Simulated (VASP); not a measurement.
# SiNi2 (P-6m2) in VASP: a series of runs

SiNi2 is run at these levels: PBEsol; tasks: single point.

All numbers are computed with VASP 6.6.1; they aren't measurements. Logs are shortened: lines on timing, memory, paths and dates and some standing lists are left out, and cuts for length are marked.

**1. The cell of the first run**

It takes space group P-6m2 (No. 187, hexagonal). The conventional cell has a = 3.868 Å, b = 3.868 Å, c = 4.917 Å, α = 90.00°, β = 90.00°, γ = 120.00°. Si (site symmetry -6m2) has 11 Ni at 2.23 to 2.50 Å within 3.0 Å. Si (site symmetry -6m2) has 11 Ni at 2.23 to 2.61 Å within 3.0 Å. Ni (site symmetry 3m) has 8 Ni at 2.23 to 2.68 Å and 6 Si at 2.50 to 2.61 Å within 3.0 Å. Within 3.0 Å of Ni (site symmetry -6m2) lie 5 Si at 2.23 to 2.46 Å and 6 Ni at 2.61 Å. Within 3.0 Å of Ni (site symmetry -6m2) lie 5 Si at 2.23 to 2.46 Å and 6 Ni at 2.50 Å.

**2. Single point, PBEsol (atoms displaced along a vibrational mode)**

INCAR reads:

```
SYSTEM = SiNi2
ALGO     = Fast           ! electronic algorithm
EDIFF    = 1E-6           ! SCF threshold, eV
ENCUT    = 520            ! plane-wave cutoff, eV
GGA      = PS             ! functional
ISIF     = 2              ! what is computed and relaxed
ISMEAR   = 0              ! smearing method
LASPH    = .True.         ! aspherical terms in the spheres
LCHARG   = .False.        ! write CHGCAR
LREAL    = .False.        ! projectors in reciprocal space
LWAVE    = .False.        ! write WAVECAR
NBANDS   = 33             ! bands
NELM     = 80             ! most SCF steps
PREC     = Accurate       ! precision mode
SIGMA    = 0.15           ! smearing width, eV
```

KPOINTS reads:

```
k-points
0
Gamma
  12 12 10
  0 0 0
```

POSCAR reads:

```
SiNi2
1.0
    3.8684636248      0.0000000000      0.0000000000
   -1.9342318124      3.3501877727      0.0000000000
    0.0000000000      0.0000000000      4.9169852794
Si Ni
2 4
Direct
    0.3333333333      0.6666666667      0.7500000000
    0.6666666667      0.3333333333      0.2500000000
    0.0000000000      0.0000000000     -0.0228798733
    0.0000000000      0.0000000000      0.5228798733
    0.3333333333      0.6666666667      0.2500000000
    0.6666666667      0.3333333333      0.7500000000
```

Potentials or basis: VASP PAW PBE potentials, release 64 (Si, Ni).

Run with:

```console
$ cat potpaw_PBE.64/Si/POTCAR potpaw_PBE.64/Ni/POTCAR > POTCAR
$ mpirun -np 1 vasp_std > vasp.out
```

OUTCAR:

```text
SYSTEM = SiNi2
   EDIFF = 1E-6
   ENCUT = 520
   GGA = PS
   ISIF = 2
   ISMEAR = 0
   LASPH = .True.
   LREAL = .False.
   NELM = 80
   PREC = Accurate

 ion  position               nearest neighbor table
   1  0.333  0.667  0.750-   6 2.23   6 2.23   6 2.23   5 2.46   5 2.46   3 2.50   4 2.50   4 2.50
                             3 2.50   4 2.50   3 2.50
   2  0.667  0.333  0.250-   5 2.23   5 2.23   5 2.23   6 2.46   6 2.46   3 2.61   4 2.61   3 2.61
                             4 2.61   3 2.61   4 2.61
   3  0.000  0.000  0.977-   4 2.23   1 2.50   6 2.50   6 2.50   1 2.50   6 2.50   1 2.50   5 2.61
                             2 2.61   2 2.61   5 2.61   2 2.61   5 2.61   4 2.68
   4  0.000  0.000  0.523-   3 2.23   1 2.50   6 2.50   6 2.50   1 2.50   6 2.50   1 2.50   5 2.61
                             2 2.61   2 2.61   5 2.61   2 2.61   5 2.61   3 2.68
   5  0.333  0.667  0.250-   2 2.23   2 2.23   2 2.23   1 2.46   1 2.46   3 2.61   4 2.61   4 2.61
                             3 2.61   4 2.61   3 2.61
   6  0.667  0.333  0.750-   1 2.23   1 2.23   1 2.23   2 2.46   2 2.46   3 2.50   4 2.50   3 2.50
                             4 2.50   3 2.50   4 2.50

  LATTYP: Found a hexagonal cell.
 ALAT       =     3.8684636248
 C/A-ratio  =     1.2710434313

  Lattice vectors:

 A1 = (   3.8684636248,   0.0000000000,   0.0000000000)
 A2 = (  -1.9342318124,   3.3501877727,   0.0000000000)
 A3 = (   0.0000000000,   0.0000000000,   4.9169852794)

Analysis of symmetry for initial positions (statically):
=====================================================================
 Subroutine PRICEL returns:
 Original cell was already a primitive cell.

 Routine SETGRP: Setting up the symmetry group for a
 hexagonal supercell.

 Subroutine GETGRP returns: Found 12 space group operations
 (whereof  6 operations were pure point group operations)
 out of a pool of 24 trial point group operations.

The static configuration has the point symmetry C_3v.
 The point group associated with its full space group is D_3h.

Analysis of symmetry for dynamics (positions and initial velocities):
=====================================================================
 Subroutine PRICEL returns:
 Original cell was already a primitive cell.

 Routine SETGRP: Setting up the symmetry group for a
 hexagonal supercell.

 Subroutine GETGRP returns: Found 12 space group operations
 (whereof  6 operations were pure point group operations)
 out of a pool of 24 trial point group operations.

The dynamic configuration has the point symmetry C_3v.
 The point group associated with its full space group is D_3h.

 Subroutine INISYM returns: Found 12 space group operations
 (whereof  6 operations are pure point group operations),
 and found     1 'primitive' translations

----------------------------------------------------------------------------------------

                                     Primitive cell

  volume of cell :      63.7245

  direct lattice vectors                    reciprocal lattice vectors
     3.868463625  0.000000000  0.000000000     0.258500557  0.149245366  0.000000000
    -1.934231812  3.350187773  0.000000000     0.000000000  0.298490732  0.000000000
     0.000000000  0.000000000  4.916985279     0.000000000  0.000000000  0.203376651

  length of vectors
     3.868463625  3.868463625  4.916985279     0.298490732  0.298490732  0.203376651

  position of ions in fractional coordinates (direct lattice)
     0.333333333  0.666666667  0.750000000
     0.666666667  0.333333333  0.250000000
     0.000000000  0.000000000  0.977120127
     0.000000000  0.000000000  0.522879873
     0.333333333  0.666666667  0.250000000
     0.666666667  0.333333333  0.750000000

  ion indices of the primitive-cell ions
   primitive index   ion index
                 1           1
                 2           2
                 3           3
                 4           4
                 5           5
                 6           6

----------------------------------------------------------------------------------------

 KPOINTS: k-points

Automatic generation of k-mesh.
 Grid dimensions read from file:
 generate k-points for:   12   12   10

 Generating k-lattice:

  Cartesian coordinates                     Fractional coordinates (reciprocal lattice)
     0.021541713  0.012437114  0.000000000     0.083333333  0.000000000  0.000000000
     0.000000000  0.024874228  0.000000000     0.000000000  0.083333333  0.000000000
     0.000000000  0.000000000  0.020337665     0.000000000  0.000000000  0.100000000

  Length of vectors
     0.024874228  0.024874228  0.020337665

  Shift w.r.t. Gamma in fractional coordinates (k-lattice)
     0.000000000  0.000000000  0.000000000

 Subroutine IBZKPT returns following result:
 ===========================================

 Found    114 irreducible k-points:

 Following reciprocal coordinates:
            Coordinates               Weight
  0.000000  0.000000  0.000000      1.000000
  0.083333  0.000000  0.000000      6.000000
  0.166667  0.000000  0.000000      6.000000
  0.250000  0.000000  0.000000      6.000000
  0.333333  0.000000  0.000000      6.000000
  0.416667  0.000000  0.000000      6.000000
[... 16 lines left out ...]
  0.250000  0.000000  0.100000     12.000000
  0.333333  0.000000  0.100000     12.000000
 [... further k-points ...]
   k-points           NKPTS =    114   k-points in BZ     NKDIM =    114   number of bands    NBANDS=     33
   number of dos      NEDOS =    301   number of ions     NIONS =      6
   total plane-waves  NPLWV =  36000
   dimension x,y,z NGX =    30 NGY =   30 NGZ =   40
   dimension x,y,z NGXF=    60 NGYF=   60 NGZF=   80
   ions per type =               2   4
   NGX,Y,Z   is equivalent  to a cutoff of  12.89, 12.89, 13.52 a.u.
   NGXF,Y,Z  is equivalent  to a cutoff of  25.78, 25.78, 27.05 a.u.
 SYSTEM =  SiNi2
   PREC   = accura    normal or accurate (medium, high low for compatibility)
   ISTART =      0    job   : 0-new  1-cont  2-samecut
   ICHARG =      2    charge: 1-file 2-atom 10-const
   ISPIN  =      1    spin polarized calculation?
   LNONCOLLINEAR =      F non collinear calculations
   LSORBIT =      F    spin-orbit coupling
   LASPH  =      T    aspherical Exc in radial PAW
   ENCUT  =  520.0 eV  38.22 Ry    6.18 a.u.   7.19  7.19  9.14*2*pi/ulx,y,z
   NELM   =     80;   NELMIN=  2; NELMDL= -5     # of ELM steps
   EDIFF  = 0.1E-05   stopping-criterion for ELM
   LREAL  =      F    real-space projection
   EDIFFG = 0.1E-04   stopping-criterion for IOM
   NSW    =      0    number of steps for IOM
   IBRION =     -1    ionic relax: 0-MD 1-quasi-New 2-CG
   NFREE  =      0    steps in history (QN), initial steepest desc. (CG)
   ISIF   =      2    stress and relaxation
   ISYM   =      2    0-nonsym 1-usesym 2-fastsym
   POTIM  = 0.5000    time-step for ionic-motion
   TEBEG  =    0.0;   TEEND  =   0.0 temperature during run
   PSTRESS=    0.0 pullay stress
   NELECT =      48.0000    total number of electrons
   NUPDOWN=      -1.0000    fix difference up-down
   EMIN   =  10.00;   EMAX   =-10.00  energy-range for DOS
   EFERMI =   0.00;   METHOD = LEGACY
   ISMEAR =     0;   SIGMA  =   0.15  broadening in eV -4-tet -1-fermi 0-gaus
   EFERMI_NEDOS =   21; number of points for ismear=-14 and -15
   IALGO  =     68    algorithm
   IMIX   =      4    mixing-type and parameters
     AMIX     =   0.40;   BMIX     =  1.00
     AMIX_MAG =   1.60;   BMIX_MAG =  1.00
  volume/ion in A,a.u.               =      10.62        71.67
  Fermi-wavevector in a.u.,A,eV,Ry     =   1.489543  2.814828 30.187769  2.218738
  Thomas-Fermi vector in A             =   2.602438
   LORBIT       =      0    0 simple, 1 ext, 2 COOP (PROOUT), +10 PAW based schemes
   GGA     = PS    functional components
   LHFCALC =     F    Hartree Fock is set to
   AEXX    =    0.0000 exact exchange contribution
   IVDW    =     0    specifies the selected vdW correction
   LEPSILON=     F    determine dielectric tensor
   LRPA    =     F    only Hartree local field effects (RPA)
 non-spin polarized calculation
 RMM-DIIS sequential band-by-band and
 Gauss-broadening in eV      SIGMA  =   0.15
  energy-cutoff  :      520.00
  volume of cell :       63.72
 maximum number of plane-waves:      1737
 NGX is ok and might be reduce to    30

 number of electron      47.9999982 magnetization

 Free energy of the ion-electron system (eV)
  ---------------------------------------------------
  ext. energy  EPLUGINS =         0.00000000
  ---------------------------------------------------
  free energy    TOTEN  =       -39.30085934 eV

  energy without entropy =      -39.26100634  energy(sigma->0) =      -39.28093284

 E-fermi :  11.4178     XC(G=0): -13.2109

 val. band max:       11.4168044856   @ k =   0.3333   0.2500   0.1000
 cond. band min:      11.4178428201   @ k =   0.2500   0.0000   0.1000
 fundamental gap:      0.0010383345
 Fermi energy:        11.4177682152

 k-point     1 :       0.0000    0.0000    0.0000
  band No.  band energies     occupation
      1      -1.3997      2.00000
      2       3.1221      2.00000
      3       4.8251      2.00000
      4       6.1423      2.00000
      5       6.1423      2.00000
      6       7.3797      2.00000
[... 25 lines left out ...]
     32      17.0930      0.00000
     33      19.8350      0.00000

 k-point     2 :       0.0833    0.0000    0.0000
  band No.  band energies     occupation
      1      -1.3085      2.00000
      2       3.1373      2.00000
      3       4.8881      2.00000
      4       6.1312      2.00000
      5       6.1893      2.00000
      6       7.0437      2.00000
[... 25 lines left out ...]
     32      17.6174      0.00000
     33      19.2344      0.00000
[... 754 lines left out ...]
     32      18.1207      0.00000
     33      18.9363      0.00000

 k-point    24 :       0.3333    0.0000    0.1000
  band No.  band energies     occupation
      1       0.0506      2.00000
      2       2.8923      2.00000
      3       4.8132      2.00000
      4       5.7069      2.00000
      5       6.6930      2.00000
      6       6.8384      2.00000
[... 25 lines left out ...]
     32      18.4910      0.00000
     33      19.8073      0.00000

 [... further k-points ...]
[... 5 lines left out ...]
  --------------------------------------------------------------------------------------
  -------------------------------------------------------------------------------------
  Total        0.5886464      0.5886464      1.8302112      0.0000000      0.0000000      0.0000000
  in kB       14.7998899     14.7998899     46.0156138      0.0000000      0.0000000      0.0000000
  external PRESSURE =      25.2051312 kB  Pullay stress =       0.0000000 kB

 VOLUME and BASIS-vectors are now :
 -----------------------------------------------------------------------------
  energy-cutoff  :      520.00
  volume of cell :       63.72
      direct lattice vectors                 reciprocal lattice vectors
     3.868463625  0.000000000  0.000000000     0.258500557  0.149245366  0.000000000
    -1.934231812  3.350187773  0.000000000     0.000000000  0.298490732  0.000000000
     0.000000000  0.000000000  4.916985279     0.000000000  0.000000000  0.203376651

 POSITION                                       TOTAL-FORCE (eV/Angst)
 -----------------------------------------------------------------------------------
     -0.00000      2.23346      3.68774         0.000000     -0.000000     -0.000000
      1.93423      1.11673      1.22925         0.000000     -0.000000     -0.000000
      0.00000      0.00000      4.80449         0.000000      0.000000      2.524218
      0.00000      0.00000      2.57099        -0.000000      0.000000     -2.524218
     -0.00000      2.23346      1.22925        -0.000000      0.000000     -0.000000
      1.93423      1.11673      3.68774        -0.000000      0.000000     -0.000000
 -----------------------------------------------------------------------------------
    total drift:                                0.000000     -0.000000     -0.000000

  FREE ENERGIE OF THE ION-ELECTRON SYSTEM (eV)
  ---------------------------------------------------
  free  energy   TOTEN  =       -39.3008593438 eV

  energy  without entropy=      -39.2610063379  energy(sigma->0) =      -39.28093284
```

Wall time 4 min (1 thread of AMD EPYC 9R14 (Zen 4), shared host); peak memory 0.28 GiB.

Results:

| Property | Result |
| --- | --- |
| Free energy | -39.3009 eV |
| Pressure | 2.5 GPa |
| Largest force | 2.524 eV/Å |
| Band gap on the k mesh | zero (bands 24 and 25 overlap by 3.31 eV) |

Forces in eV/Å, atoms in the order of the input:
```
Si   0.000  0.000  0.000
Si   0.000  0.000  0.000
Ni   0.000  0.000  2.524
Ni   0.000  0.000 -2.524
Ni   0.000  0.000  0.000
Ni   0.000  0.000  0.000
```

Stress tensor (GPa, compression positive):
```
1.48 0.00 0.00
0.00 1.48 0.00
0.00 0.00 4.60
```

Caveat: the cell differs from its parent crystal (atoms displaced along a vibrational mode); the PAW data sets were made with another functional, which shifts forces and pressure a little. Spin polarisation is off, so any magnetic state and its effect on volume and gap are missing.

**3. Single point, PBEsol (atoms displaced along a vibrational mode)**

INCAR reads:

```
SYSTEM = SiNi2
ALGO = Fast ; EDIFF = 1E-6
ENCUT = 520 ; GGA = PS
ISIF = 2 ; ISMEAR = 0
LASPH = .True. ; LCHARG = .False.
LREAL = .False. ; LWAVE = .False.
NBANDS = 33 ; NELM = 80
PREC = Accurate ; SIGMA = 0.15
```

KPOINTS is that of step 2.

Changes to POSCAR since step 2:

```diff
@@ -10,4 +10,4 @@
     0.6666666667      0.3333333333      0.2500000000
-    0.0000000000      0.0000000000     -0.0228798733
-    0.0000000000      0.0000000000      0.5228798733
+    0.0000000000      0.0000000000     -0.0076266244
+    0.0000000000      0.0000000000      0.5076266244
     0.3333333333      0.6666666667      0.2500000000
```

Potentials or basis: VASP PAW PBE potentials, release 64 (Si, Ni).

Run with:

```console
$ cat potpaw_PBE.64/Si/POTCAR potpaw_PBE.64/Ni/POTCAR > POTCAR
$ mpirun -np 1 vasp_std > vasp.out
```

OUTCAR:

```text
SYSTEM = SiNi2
   EDIFF = 1E-6
   ENCUT = 520
   GGA = PS
   ISIF = 2
   ISMEAR = 0
   LASPH = .True.
   LREAL = .False.
   NELM = 80
   PREC = Accurate

 ion  position               nearest neighbor table
   1  0.333  0.667  0.750-   6 2.23   6 2.23   6 2.23   5 2.46   5 2.46   3 2.53   4 2.53   4 2.53
                             3 2.53   4 2.53   3 2.53
   2  0.667  0.333  0.250-   5 2.23   5 2.23   5 2.23   6 2.46   6 2.46   3 2.57   4 2.57   3 2.57
[... 1084 lines left out ...]
  -------------------------------------------------------------------------------------
  Total        0.1910725      0.1910725      0.2391088      0.0000000     -0.0000000     -0.0000000
  in kB        4.8039913      4.8039913      6.0117304      0.0000000     -0.0000000     -0.0000000
  external PRESSURE =       5.2065710 kB  Pullay stress =       0.0000000 kB

 VOLUME and BASIS-vectors are now :
 -----------------------------------------------------------------------------
  energy-cutoff  :      520.00
  volume of cell :       63.72
      direct lattice vectors                 reciprocal lattice vectors
     3.868463625  0.000000000  0.000000000     0.258500557  0.149245366  0.000000000
    -1.934231812  3.350187773  0.000000000     0.000000000  0.298490732  0.000000000
     0.000000000  0.000000000  4.916985279     0.000000000  0.000000000  0.203376651

 POSITION                                       TOTAL-FORCE (eV/Angst)
 -----------------------------------------------------------------------------------
     -0.00000      2.23346      3.68774        -0.000000      0.000000     -0.000000
      1.93423      1.11673      1.22925         0.000000     -0.000000     -0.000000
      0.00000      0.00000      4.87949        -0.000000      0.000000      0.769734
      0.00000      0.00000      2.49599        -0.000000      0.000000     -0.769734
     -0.00000      2.23346      1.22925        -0.000000      0.000000     -0.000000
      1.93423      1.11673      3.68774        -0.000000      0.000000     -0.000000
 -----------------------------------------------------------------------------------
    total drift:                                0.000000     -0.000000     -0.000000

  FREE ENERGIE OF THE ION-ELECTRON SYSTEM (eV)
  ---------------------------------------------------
  free  energy   TOTEN  =       -39.5424268388 eV

  energy  without entropy=      -39.5029688524  energy(sigma->0) =      -39.52269785
```

It took 4 min on 1 thread of AMD EPYC 9R14 (Zen 4), shared host; peak memory 0.28 GiB.

What came out:

| Property | Result |
| --- | --- |
| Free energy | -39.5424 eV |
| Pressure | 0.5 GPa |
| Largest force | 0.770 eV/Å |
| Band gap on the k mesh | zero (bands 24 and 25 overlap by 3.37 eV) |

Forces in eV/Å, atoms in the order of the input:
```
Si   0.000  0.000  0.000
Si   0.000  0.000  0.000
Ni   0.000  0.000  0.770
Ni   0.000  0.000 -0.770
Ni   0.000  0.000  0.000
Ni   0.000  0.000  0.000
```

Caveat: the cell differs from its parent crystal (atoms displaced along a vibrational mode); the PAW data sets were made with another functional, which shifts forces and pressure a little.
